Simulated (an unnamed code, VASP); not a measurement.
## Two plane-wave programs on Hg

File INCAR:

```
SYSTEM = Hg
ALGO = Normal
EDIFF = 1E-6
EDIFFG = -0.05
ENCUT = 600
GGA = PS
IBRION = 2
ISIF = 3
ISMEAR = 0
LASPH = .TRUE.
LCHARG = .FALSE.
LREAL = .FALSE.
LWAVE = .FALSE.
NELM = 80
NSW = 80
PREC = Accurate
SIGMA = 0.1
```

File KPOINTS:

```
k-points
0
G
  8 8 8
  0 0 0
```

Contents of POSCAR:

```
Hg
1.0
    0.0000000000      2.0011941402      2.0011941402
    2.0011941402      0.0000000000      2.0011941402
    2.0011941402      2.0011941402      0.0000000000
Hg
1
Direct
    0.0000000000      0.0000000000      0.0000000000
```

Input for the unnamed code:

```yaml
crystal:
  lattice:
    - [0.0, 2.0011941402, 2.0011941402]
    - [2.0011941402, 0.0, 2.0011941402]
    - [2.0011941402, 2.0011941402, 0.0]
  atoms:
    - { symbol: Hg, position: [0.0, 0.0, 0.0] }
basis:
  ecutwfc: 420
kpoints:
  mp_grid: { grid: [8, 8, 8] }
hamiltonian:
  xc: pbesol
scf:
  occupations: { method: gaussian, width: 0.1 }
output:
  forces: true
  stress: true
  eigenvalues: true
relax:
  adjacent_minimum: "off"
  f_tol: 0.05
  max_steps: 60
  cell: { stress_tol: 0.5 }
```

Alike in both runs: task relaxation of cell and atoms; functional PBEsol; k mesh 8 × 8 × 8; occupations gaussian, width 0.1 eV; no spin polarisation.

|  | VASP | unnamed code |
| --- | --- | --- |
| version | VASP 6.6.1 | unnamed code |
| potentials or method | VASP PAW PBE potentials, release 64 (Hg), cutoff 600 eV | scalar-relativistic, plane waves, PAW |
| valence electrons in the cell | 12 | 20 |

```tsv
	VASP	unnamed code	unnamed code less VASP
gap on the k mesh at the Fermi level, each at its own relaxed structure (eV)	none	none	-
relaxed volume (Å³/atom)	23.54	23.36	-0.176
relaxed cell length with the largest relative difference (Å)	3.217	3.209	-0.0080
```

VASP's potentials were made for PBE, not for PBEsol. A gap of «none» marks a metal or a gap that the smearing closes. VASP's potentials hold 12 valence electrons a cell and the unnamed code's 20, so a difference there can come from the potentials and not from the codes.

Spin-orbit coupling is off throughout. Noted on VASP's run: the volume moved by over 15 %.

Run times:

- unnamed code: 5.2 s of wall time on 1 thread of an Intel Xeon Platinum 8375C (Ice Lake), started by `dft run input.yaml --threads 1 --pin off --max-ram 2560MiB --backend cpu --events-out ev --progress --plain --runs-dir out`.

Each time is that of a single run on a shared host, so it is rough. The unnamed code's time covers its whole relaxation, of 9 steps. The unnamed code was a development build.
